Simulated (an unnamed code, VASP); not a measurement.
# One calculation of Sn3PbS4, two programs

The input INCAR:

```
PREC = Accurate
ENCUT = 600
EDIFF = 1E-6
ISMEAR = 0
SIGMA = 0.1
LREAL = False
LASPH = True
NELM = 60
ALGO = Normal
ISIF = 3
LWAVE = False
LCHARG = False
GGA = PE
IBRION = 2
NSW = 80
EDIFFG = -0.025
```

File KPOINTS:

```
regular mesh
0
Gamma
  4 2 2
```

POSCAR

```
Sn3PbS4
1.0
   -0.0071473541     -4.1002914271     -0.0037174528
   -6.0168035448     -0.0105569787     -0.0121569955
    0.0641760419     -0.0075344788     -8.5180590311
Sn Pb S
3 1 4
Direct
   -0.0332162121      0.2484439360      0.6175739866
    0.5486564272      0.7060438292      0.8565913209
    0.4762513874      0.7936409344      0.4018133843
    0.0514476203      0.3126338033      0.0902910630
    0.5508784318      0.1591637118      0.8430323952
    0.5249675598      0.3517552551      0.3469682755
   -0.0775035930      0.7991418063      0.1902138178
   -0.0414816213      0.6291777238      0.6535167567
```

Input for the unnamed code:

```yaml
crystal:
  lattice:
    - [-0.0071473541, -4.1002914271, -0.0037174528]
    - [-6.0168035448, -0.0105569787, -0.0121569955]
    - [0.0641760419, -0.0075344788, -8.5180590311]
  atoms:
    - { symbol: Sn, position: [-0.0332162121, 0.248443936, 0.6175739866] }
    - { symbol: Sn, position: [0.5486564272, 0.7060438292, 0.8565913209] }
    - { symbol: Sn, position: [0.4762513874, 0.7936409344, 0.4018133843] }
    - { symbol: Pb, position: [0.0514476203, 0.3126338033, 0.090291063] }
    - { symbol: S, position: [0.5508784318, 0.1591637118, 0.8430323952] }
    - { symbol: S, position: [0.5249675598, 0.3517552551, 0.3469682755] }
    - { symbol: S, position: [-0.077503593, 0.7991418063, 0.1902138178] }
    - { symbol: S, position: [-0.0414816213, 0.6291777238, 0.6535167567] }
basis:
  ecutwfc: 420
kpoints:
  mp_grid: { grid: [4, 2, 2] }
hamiltonian:
  xc: pbe
scf:
  occupations: { method: gaussian, width: 0.1 }
  lower_state_search: "off"
output:
  forces: true
  stress: true
  eigenvalues: true
relax:
  adjacent_minimum: "off"
  f_tol: 0.025
  max_steps: 60
  cell: { stress_tol: 0.25 }
```

Change from the starting cell: cell x1, atoms moved at random (sigma 0.15 Å) and cell strained at random (1.5 %), then relaxed without symmetry.

Alike in both runs: task relaxation of cell and atoms; functional PBE; k mesh 4 × 2 × 2; occupations gaussian, width 0.1 eV; no spin polarisation.

|  | VASP | unnamed code |
| --- | --- | --- |
| version | VASP 6.6.1 | unnamed code |
| potentials or method | VASP PAW PBE potentials, release 64 (Sn_d, Pb_d, S) | scalar-relativistic, plane waves, PAW |
| plane-wave cutoff (eV) | 600 | 420 |
| valence electrons in the cell | 80 | 80 |

```csv
,VASP,unnamed code,unnamed code less VASP
"gap on the k mesh at the Fermi level, each at its own relaxed structure (eV)",0.44,0.46,+0.020
relaxed volume (Å³/atom),25.92,26.02,+0.103
relaxed length of the cell vector where the two differ most in proportion (Å),8.266,8.285,+0.0197
```

The k mesh is coarse, so the values compare programs but aren't converged. Neither program's run includes spin-orbit coupling.

Time and hardware:

- unnamed code: 24 s of wall time on 4 threads of an AMD EPYC 7R43 (Zen 3), started by `dft run input.yaml --threads 4 --pin off --max-ram 8192MiB --backend cpu --events-out ev --progress --plain --runs-dir out`.

Each run was timed once on a host shared with other jobs, which can slow it. The unnamed code's time covers its whole relaxation, of 8 steps. The unnamed code was a development build. These times show the scale of the cost.
